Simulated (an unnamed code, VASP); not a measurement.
# One calculation of AlCu3, two programs

File INCAR:

```
  PREC = Accurate
  ENCUT = 520
  EDIFF = 1E-6
  ISMEAR = 0
  SIGMA = 0.15
  LREAL = False
  LASPH = True
  NELM = 100
  ALGO = Normal
  ISIF = 2
  LWAVE = False
  LCHARG = True
  LELF = True
  LVHAR = True
  NBANDS = 26
```

Contents of KPOINTS:

```
Automatic mesh
0
Gamma
  14 14 14
```

File POSCAR:

```
AlCu3
1.0
    0.0000000000      2.8108423153      2.8108423153
    2.8108423153      0.0000000000      2.8108423153
    2.8108423153      2.8108423153      0.0000000000
Al Cu
1 3
Direct
    0.0000000000      0.0000000000      0.0000000000
    0.5000000000      0.5000000000      0.5000000000
    0.2500000000      0.2500000000      0.2500000000
    0.7500000000      0.7500000000      0.7500000000
```

Input for the unnamed code:

```yaml
crystal:
  lattice:
    - [0.0, 2.8108423153, 2.8108423153]
    - [2.8108423153, 0.0, 2.8108423153]
    - [2.8108423153, 2.8108423153, 0.0]
  atoms:
    - { symbol: Al, position: [0.0, 0.0, 0.0] }
    - { symbol: Cu, position: [0.5, 0.5, 0.5] }
    - { symbol: Cu, position: [0.25, 0.25, 0.25] }
    - { symbol: Cu, position: [0.75, 0.75, 0.75] }
basis:
  ecutwfc: 520.0
kpoints:
  mp_grid: { grid: [14, 14, 14] }
hamiltonian:
  xc: lda
  pseudopotentials: { kind: paw, paw: { folder: soft_1 } }
scf:
  occupations: { method: gaussian, width: 0.15 }
output:
  forces: true
  stress: true
  eigenvalues: true
```

Alike in both runs: task single point; functional LDA; k mesh 14 × 14 × 14; occupations gaussian, width 0.15 eV; no spin polarisation.

|  | VASP | unnamed code |
| --- | --- | --- |
| version | VASP 6.6.1 | unnamed code |
| potentials or method | VASP PAW LDA potentials, release 64 (Al, Cu) | scalar-relativistic, plane waves, PAW |
| plane-wave cutoff (eV) | 520 | 520 |
| valence electrons in the cell | 36 | 60 |

VASP gave:

```
gap on the k mesh at the Fermi level (eV) : none
pressure (GPa)                            : 8.3
```

Problem. Which values does the unnamed code return?

Solution. gap on the k mesh at the Fermi level (eV): none; pressure (GPa): 7.5.

The unnamed code warns that its potentials were made for another functional, while VASP's fit it. LDA's correlation is that of Perdew and Zunger in VASP and of Perdew and Wang (1992) in the unnamed code. A gap of «none» marks a metal or a gap that the smearing closes. VASP's potentials hold 36 valence electrons a cell and the unnamed code's 60, so a difference there can come from the potentials and not from the codes.

Cost of the runs:

- unnamed code: 16 s of wall time on 2 threads of an Arm Neoverse N1, started by `dft run input.yaml --threads 2 --pin off --max-ram 4096MiB --backend cpu --events-out ev --progress --plain --runs-dir out`.

Each time is that of a single run on a host shared with other jobs, which can slow it. A run may also have computed things that aren't shown. The unnamed code was a development build.
